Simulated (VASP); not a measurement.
Set up this calculation in VASP 6.6.1, as the native input.

* Task: single point
* Functional: PBE
* Potentials or basis: VASP PAW PBE potentials, release 64 (Cd, O)
* Cutoff: 600 eV
* k mesh: 5 × 5 × 3
* Occupations: gaussian, width 0.2 eV
* Spin: no spin polarisation
* Dipole correction: no
* Further INCAR settings: ALGO = Normal; EDIFF = 1e-06; NBANDS = 30

The structure of CdO5 lies in POSCAR:

```
CdO5
1.0
    3.2453575019      0.0000000000      0.0000000000
    0.0000000000      3.2453575019      0.0000000000
    0.0000000000      0.0000000000      7.9500957392
Cd O
1 5
Direct
    0.0000000000      0.0000000000      0.0000000000
    0.0000000000      0.0000000000      0.5765373818
    0.0000000000      0.0000000000      0.4234626182
    0.5000000000      0.5000000000      0.5763596751
    0.5000000000      0.5000000000      0.4236403249
    0.5000000000      0.5000000000      0.0000000000
```

One way to write it, as run:

INCAR

```
SYSTEM = CdO5
PREC = Accurate
ENCUT = 600
EDIFF = 1E-6
ISMEAR = 0
SIGMA = 0.2
LREAL = .False.
LASPH = .True.
NELM = 120
ALGO = Normal
ISIF = 2
LWAVE = .False.
LCHARG = .False.
GGA = PE
NBANDS = 30
GGA_COMPAT = .False.
```

KPOINTS

```
Automatic mesh
0
Gamma
  5 5 3
  0 0 0
```

Potentials or basis: VASP PAW PBE potentials, release 64 (Cd, O).

Launch:

```bash
$ cat potpaw_PBE.64/Cd/POTCAR potpaw_PBE.64/O/POTCAR > POTCAR
$ mpirun -np 1 vasp_std > vasp.out
```

It gave:

The pressure is 2.0 GPa, the largest force is 1.213 eV/Å and the band gap on the k mesh is 0.16 eV (least direct gap 0.27 eV).

Caveat: the standard files for N, O and F lose accuracy on very short bonds; the stress differs along the axes, from 0 to 6 GPa; forces of over 1 eV/Å act on the atoms, so gaps and moduli don't describe the material at rest.

It took 62 s on 1 thread of Intel Xeon 8481C (shared host), peak memory 0.22 GiB.
